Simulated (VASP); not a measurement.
Set up this calculation in VASP 6.6.1, as the native input.

- Task: single point
- Functional: r2SCAN
- Potentials or basis: VASP PAW PBE potentials, release 64 (Zn)
- Cutoff: 550 eV
- k mesh: 6 × 6 × 4
- Occupations: gaussian, width 0.1 eV
- Spin: no spin polarisation
- Dipole correction: no
- Further INCAR settings: ALGO = Normal; EDIFF = 1e-06; NBANDS = 19

Crystal: Zn.

```
Zn
1.0
     2.66480    0.00000    0.00000
    -1.33240    2.30778    0.00000
     0.00000    0.00000    4.94670
Zn
2
Direct
  0.33333 0.66667 0.25000
  0.66667 0.33333 0.75000
```

The input as run:

POSCAR

```
Zn
1.0
    2.6647980532      0.0000000000      0.0000000000
   -1.3323990266      2.3077828100      0.0000000000
    0.0000000000      0.0000000000      4.9467000000
Zn
2
Direct
    0.3333333333      0.6666666667      0.2500000000
    0.6666666667      0.3333333333      0.7500000000
```

INCAR.step1

```
SYSTEM = Zn
ALGO = Normal
EDIFF = 1E-5
ENCUT = 550
GGA = PE
GGA_COMPAT = .FALSE.
ISMEAR = 0
LASPH = .TRUE.
LCHARG = .FALSE.
LREAL = .FALSE.
LWAVE = .TRUE.
NBANDS = 19
NELM = 120
PREC = Accurate
SIGMA = 0.1
```

INCAR.step2

```
SYSTEM = Zn
ALGO = Normal
EDIFF = 1E-6
ENCUT = 550
GGA_COMPAT = .FALSE.
ISIF = 2
ISMEAR = 0
ISTART = 1
LASPH = .TRUE.
LCHARG = .FALSE.
LMIXTAU = .TRUE.
LREAL = .FALSE.
LWAVE = .FALSE.
METAGGA = R2SCAN
NBANDS = 19
NELM = 120
PREC = Accurate
SIGMA = 0.1
```

KPOINTS

```
k-points
0
G
  6 6 4
  0 0 0
```

Potentials or basis: VASP PAW PBE potentials, release 64 (Zn).

The run is started by

```bash
$ cat potpaw_PBE.64/Zn/POTCAR > POTCAR
$ cp INCAR.step1 INCAR
$ mpirun -np 1 vasp_std > vasp.out
$ cp INCAR.step2 INCAR
$ mpirun -np 1 vasp_std > vasp.out
```

Results of the run:

```json
{"Pressure": "-2.8 GPa", "Band gap on the k mesh": "zero (bands 12 and 13 overlap by 4.05 eV)"}
```

Caveat: the k points lie up to 0.45 Å⁻¹ apart, too coarse for converged energies and pressures of a metal; the PAW data sets were made with another functional, which shifts forces and pressure a little.

Wall time 44 s on 1 thread of Intel Xeon 8481C, on a shared host, peak memory 0.15 GiB.
